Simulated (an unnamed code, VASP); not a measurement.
## Two plane-wave programs on MgScC2N2

```
Mg Sc C N
1.0
     3.06975   -1.63715    0.00000
     3.06975    1.63715    0.00000
    -2.95336    0.00000    6.97444
Mg Sc C N
1 1 2 2
Direct
  0.00000 0.00000 0.00000
  0.50000 0.50000 0.50000
  0.21650 0.21650 0.80390
  0.78350 0.78350 0.19610
  0.27211 0.27211 0.66095
  0.72789 0.72789 0.33905
```

Alike in both runs: task single point; functional PBE; k mesh 6 × 6 × 4; occupations gaussian, width 0.1 eV; collinear spin.

|  | VASP | unnamed code |
| --- | --- | --- |
| version | VASP 6.6.1 | unnamed code |
| potentials or method | VASP PAW PBE potentials, release 64 (Mg, Sc_sv, C, N) | scalar-relativistic, plane waves, PAW |
| plane-wave cutoff (eV) | 520 | 420 |
| valence electrons in the cell | 31 | 39 |

```tsv
	VASP	unnamed code	unnamed code less VASP
gap on the k mesh at the Fermi level (eV)	none	none	-
pressure (GPa)	0.4	0.0	-0.42
traceless stress, the component that is largest in VASP (GPa)	-0.30	0.03	+0.330
rms of the force components (eV/Å)	0.076	0.013	-0.0639
net moment per atom (μB)	0.00	0.00	0.000
```

Atom by atom the forces differ by 0.073 eV/Å (rms over components). A gap of «none» marks a metal or a gap that the smearing closes. VASP's potentials hold 31 valence electrons a cell and the unnamed code's 39, so a difference there can come from the potentials and not from the codes. The unnamed code's warnings: seeded moment not kept.

The k mesh is coarse, so the values compare programs but aren't converged. Noted on VASP's run: the standard files for N, O and F lose accuracy on very short bonds.

Time and hardware:

|  | VASP | unnamed code |
| --- | --- | --- |
| wall time | not given | 15 s |
| run on | 1 core | 1 thread |
| processor | virtual AMD Turin | Intel Xeon Platinum 8488C (Sapphire Rapids) |
| launch command | `mpirun -np 1 vasp_std > vasp.out` | `dft run input.yaml --threads 1 --pin off --max-ram 2560MiB --backend cpu --events-out ev --progress --plain --runs-dir out` |

Each run was timed once on a host shared with other jobs, which can slow it. A time includes anything else that the run computed. The unnamed code was a development build.
